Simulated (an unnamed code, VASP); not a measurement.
# Se: VASP beside the unnamed code

INCAR

```
PREC = Accurate
ENCUT = 500
EDIFF = 1E-6
ISMEAR = -1
SIGMA = 0.1
LREAL = F
LASPH = T
NELM = 120
ALGO = Normal
ISIF = 2
LWAVE = F
LCHARG = F
GGA = PE
NBANDS = 9
GGA_COMPAT = F
```

Contents of KPOINTS:

```
regular mesh
0
Gamma
  16 16 15
```

POSCAR

```
Se
1.0
    2.2270273108      0.0000000000      0.0000000000
   -1.1135136554      1.9286622260      0.0000000000
    0.0000000000      0.0000000000      2.0723964945
Se
1
Direct
    0.0000000000      0.0000000000      0.0000000000
```

Input for the unnamed code:

```yaml
crystal:
  lattice:
    - [2.2270273108, 0.0, 0.0]
    - [-1.1135136554, 1.928662226, 0.0]
    - [0.0, 0.0, 2.0723964945]
  atoms:
    - { symbol: Se, position: [0.0, 0.0, 0.0] }
kpoints:
  mp_grid: { grid: [16, 16, 15] }
  band_path:
    path:
      - [0.0, 0.0, 0.0]
      - [0.5, 0.0, 0.0]
      - [0.3333333333, 0.3333333333, 0.0]
      - [0.0, 0.0, 0.0]
      - [0.0, 0.0, 0.5]
      - [0.5, 0.0, 0.5]
      - [0.3333333333, 0.3333333333, 0.5]
      - [0.0, 0.0, 0.5]
      - [0.5, 0.0, 0.5]
    npoints: 8
scf:
  occupations: { method: fermi_dirac, width: 0.1 }
hamiltonian:
  xc: pbe
  pseudopotentials: { kind: all_electron, lapw: { basis_error: 0.001 } }
output:
  forces: true
  stress: true
  eigenvalues: true
  populations: true
  dos: { projected: true, de: 0.2, e_range: [-14, 8] }
```

Change from the starting cell: volume scaled by 0.4, LAPW.

Alike in both runs: task single point; functional PBE; k mesh 16 × 16 × 15; occupations fermi-dirac, width 0.1 eV; no spin polarisation.

|  | VASP | unnamed code |
| --- | --- | --- |
| version | VASP 6.6.1 | unnamed code |
| potentials or method | VASP PAW PBE potentials, release 64 (Se), cutoff 500 eV | all-electron LAPW, scalar-relativistic |

|  | VASP | unnamed code | unnamed code less VASP |
| --- | --- | --- | --- |
| pressure (GPa) | 410.7 | 401.5 | -9.27 |
| traceless stress, the component that is largest in VASP (GPa) | 0.52 | -0.08 | -0.597 |

Both programs put the cell under a high pressure, so it lies far from rest at this level. The unnamed code ran all-electron here, and VASP with PAW potentials.

Noted on VASP's run: the cell as given lies far from equilibrium.

Time and hardware:

- unnamed code: 19 s of wall time on 1 thread of an Arm Neoverse V1, started by `dft run input.yaml --threads 1 --pin off --max-ram 2048MiB --backend cpu --events-out ev --progress --plain --runs-dir out`.

Each time is that of a single run on a host shared with other jobs, which can slow it. A time includes anything else that the run computed. The unnamed code was a development build.
